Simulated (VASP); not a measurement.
# InGa14As16 (a cell with a defect) in VASP: notebook, part 2 of 2

VASP 6.6.1.

### Step 4. Single point, PBE

Input file INCAR:

```
SYSTEM = InGa14As16
ALGO     = Normal         ! electronic algorithm
EDIFF    = 1E-6           ! SCF threshold, eV
ENCUT    = 400            ! plane-wave cutoff, eV
GGA      = PE             ! functional
GGA_COMPAT= .False.      
ISIF     = 2              ! what is computed and relaxed
ISMEAR   = -1             ! smearing method
LASPH    = .True.         ! aspherical terms in the spheres
LCHARG   = .False.        ! write CHGCAR
LREAL    = Auto         
LWAVE    = .False.        ! write WAVECAR
NBANDS   = 158            ! bands
NELECT   = 278.0        
NELM     = 120            ! most SCF steps
PREC     = Accurate       ! precision mode
SIGMA    = 0.01           ! smearing width, eV
```

Input file KPOINTS:

```
k-points
0
Gamma
  1 1 1
  0 0 0
```

Input file POSCAR:

```
InGa14As16
1.0
   -5.6649742000      5.6649742000     -5.6649742000
    5.6649742000      5.6649742000      5.6649742000
    5.6649742000     -5.6649742000     -5.6649742000
In Ga As
1 14 16
Direct
    0.0322862900      0.0319161206      0.0530097736
   -0.0085048931      0.2394864393      0.7286628949
    0.0083233389      0.4824491522      0.5008403216
    0.0030606494      0.7408405320      0.2597106267
    0.2400320729     -0.0090323448      0.7287933456
    0.2627012847      0.5024504789      0.2451502780
    0.2445178832      0.7460870696     -0.0063683432
    0.4830654833      0.0080437260      0.5009426168
    0.5027636313      0.2620884840      0.2449865526
    0.5029833146      0.5025430654     -0.0090339335
    0.5029849915      0.7384572908      0.7463964267
    0.7411554496      0.0024489079      0.2597174229
    0.7466726856      0.2440556570     -0.0064015296
    0.7388473190      0.5024803996      0.7463748908
    0.7550924945      0.7546488032      0.5091032012
    0.0046203211      0.0041389421      0.7615340949
    0.0167371460      0.2305184373      0.4870143098
    0.0023894195      0.4847192420      0.2452886723
   -0.0029035437      0.7380655855      0.0042632145
    0.2311572752      0.0163561204      0.4872308156
    0.3017549489      0.3012601540      0.3201585631
    0.2436532721      0.4943870706     -0.0147523178
    0.2537767074      0.7490223874      0.7479080840
    0.4850837626      0.0018662044      0.2452561920
    0.4949668615      0.2432440910     -0.0147580549
    0.4727227178      0.4723705538      0.7224029370
    0.5042783778      0.7623324216      0.5013711272
    0.7384482881     -0.0033723896      0.0043465335
    0.7496753472      0.2533978884      0.7479280312
    0.7625721402      0.5036992931      0.5012337038
    0.7489322723      0.7484012019      0.2559299387
```

Started as:

```sh
$ cat potpaw_PBE.64/In_d/POTCAR potpaw_PBE.64/Ga_d/POTCAR potpaw_PBE.64/As/POTCAR > POTCAR
$ mpirun -np 1 vasp_gam > vasp.out
```

Run time: 5.3 min. Hardware: 1 thread of AMD EPYC 7R43 (Zen 3), shared host; peak memory 0.53 GiB.

Results (log left out):

```
Free energy   : -109.7794 eV
Largest force : 0.067 eV/Å
```

Forces on the atoms (eV/Å):
```
In  -0.017 -0.010  0.016
Ga   0.008 -0.005  0.000
Ga   0.007 -0.002  0.001
Ga  -0.003 -0.002 -0.003
Ga   0.000 -0.005 -0.008
Ga   0.014  0.011  0.008
Ga  -0.001  0.002  0.004
Ga   0.002 -0.003 -0.005
Ga  -0.008  0.015 -0.014
Ga   0.005  0.007 -0.004
Ga  -0.002 -0.003 -0.001
Ga   0.003 -0.002  0.003
Ga   0.001  0.003  0.000
Ga   0.004 -0.002  0.007
Ga  -0.002 -0.009  0.001
As   0.006 -0.002 -0.006
As  -0.030  0.012 -0.016
As  -0.016  0.003  0.006
As   0.009 -0.001  0.006
As   0.014  0.013  0.030
As   0.046 -0.012 -0.047
As  -0.006 -0.016  0.001
As  -0.003  0.010 -0.010
As  -0.003  0.001  0.015
As  -0.007 -0.011  0.005
As  -0.031 -0.006  0.029
As  -0.010  0.005 -0.014
As  -0.003  0.002 -0.005
As   0.007  0.007  0.001
As   0.011  0.006  0.004
As   0.007 -0.007 -0.004
```

Levels at points of the mesh, in eV from the Fermi level:
| k point | band 137 | band 138 | band 139 | band 140 | band 141 | band 142 |
| --- | --- | --- | --- | --- | --- | --- |
| (0.00, 0.00, 0.00) | -0.28 | -0.23 | -0.20 | 0.20 | 0.81 | 0.84 |

Caveat: the k points lie up to 0.78 Å⁻¹ apart; the cell carries a net charge on a neutralising background, which shifts energy and pressure; the cell is charged against a uniform background, so pressure and absolute levels hang on convention; spin-orbit coupling is left out, which moves the levels of the heavy elements.

### Step 5. Single point, PBE

Input file INCAR:

```
PREC = Accurate ; ENCUT = 400
EDIFF = 1E-6 ; ISMEAR = -1
SIGMA = 0.01 ; LREAL = Auto
LASPH = True ; NELM = 120
ALGO = Normal ; ISIF = 2
LWAVE = False ; LCHARG = False
GGA = PE ; NELECT = 278.0
NBANDS = 158 ; GGA_COMPAT = False
```

Input file KPOINTS:

```
regular mesh
0
Gamma
  1 1 1
```

Input file POSCAR:

```
InGa14As16
1.0
   -5.6649742000      5.6649742000     -5.6649742000
    5.6649742000      5.6649742000      5.6649742000
    5.6649742000     -5.6649742000     -5.6649742000
In Ga As
1 14 16
Direct
    0.0613640041      0.0612773311      0.1555075043
   -0.0134981197      0.2211931521      0.7277704813
    0.0252045279      0.4765782517      0.5048293953
   -0.0101894551      0.7167087363      0.2540130721
    0.2215714416     -0.0137907954      0.7283824876
    0.2740558818      0.5204263772      0.2383995853
    0.2334927668      0.7456623545     -0.0153756217
    0.4769702217      0.0251801676      0.5056286046
    0.5206642424      0.2742882748      0.2392472502
    0.4988081852      0.4982350140     -0.0196724638
    0.5092672796      0.7397474114      0.7373343377
    0.7159366233     -0.0102156688      0.2533113037
    0.7458734764      0.2333944433     -0.0155088968
    0.7402160808      0.5093513930      0.7373143023
    0.7655251104      0.7657040168      0.5202388212
    0.0032782144      0.0031937480      0.7975347002
    0.0015057438      0.2060790498      0.4750116073
    0.0077809710      0.4659849995      0.2399410751
   -0.0087627937      0.7419000249      0.0104924573
    0.2066274194      0.0020098062      0.4761314712
    0.3500230416      0.3503438727      0.3452147231
    0.2369170543      0.4917553729     -0.0313485099
    0.2617268760      0.7533299093      0.7465297018
    0.4654461621      0.0077750575      0.2404025070
    0.4921439889      0.2366063732     -0.0305731313
    0.4652495152      0.4648192396      0.7043113277
    0.5117967704      0.7816768168      0.5003704165
    0.7418735464     -0.0090393174      0.0102069309
    0.7540056405      0.2618779800      0.7465957215
    0.7822320709      0.5122057749      0.5004734179
    0.7377737925      0.7381037146      0.2526004443
```

Started as:

```sh
$ cat potpaw_PBE.64/In_d/POTCAR potpaw_PBE.64/Ga_d/POTCAR potpaw_PBE.64/As/POTCAR > POTCAR
$ mpirun -np 1 vasp_gam > vasp.out
```

Run time: 3.4 min. Hardware: 1 thread of AMD EPYC 7R43 (Zen 3), shared host; peak memory 0.53 GiB.

It converged, with:

```
Free energy   : -109.6891 eV
Largest force : 0.047 eV/Å
```

Forces on the atoms (eV/Å):
```
In   0.009 -0.015 -0.005
Ga   0.001 -0.012  0.014
Ga   0.012 -0.004  0.007
Ga   0.011 -0.025  0.017
Ga  -0.015 -0.011  0.001
Ga   0.008 -0.001 -0.010
Ga   0.007 -0.009 -0.009
Ga  -0.006 -0.005 -0.009
Ga   0.013  0.001 -0.005
Ga  -0.023  0.008  0.028
Ga  -0.004  0.000 -0.016
Ga  -0.013 -0.030 -0.014
Ga   0.008 -0.008 -0.009
Ga   0.019  0.005  0.000
Ga   0.002  0.011 -0.006
As   0.021 -0.023 -0.017
As  -0.016  0.012 -0.024
As  -0.018  0.002 -0.004
As   0.017  0.017  0.018
As   0.027  0.016  0.015
As  -0.016  0.007  0.010
As   0.013  0.013  0.029
As   0.024  0.012  0.016
As  -0.009  0.000  0.016
As  -0.032  0.007 -0.014
As  -0.030 -0.022  0.029
As   0.006  0.003  0.005
As  -0.018  0.024 -0.014
As  -0.018  0.007 -0.019
As  -0.005  0.001 -0.005
As   0.026  0.021 -0.025
```

Levels at points of the mesh, in eV from the Fermi level:
| k point | band 136 | band 137 | band 138 | band 139 | band 140 | band 141 | band 142 | band 143 |
| --- | --- | --- | --- | --- | --- | --- | --- | --- |
| (0.00, 0.00, 0.00) | -0.89 | -0.24 | -0.21 | -0.17 | 0.17 | 0.79 | 0.95 | 1.12 |

Caveat: the k points lie up to 0.78 Å⁻¹ apart; the cell carries a net charge on a neutralising background, which shifts energy and pressure; the cell is charged against a uniform background, so pressure and absolute levels hang on convention; spin-orbit coupling is left out, which moves the levels of the heavy elements.
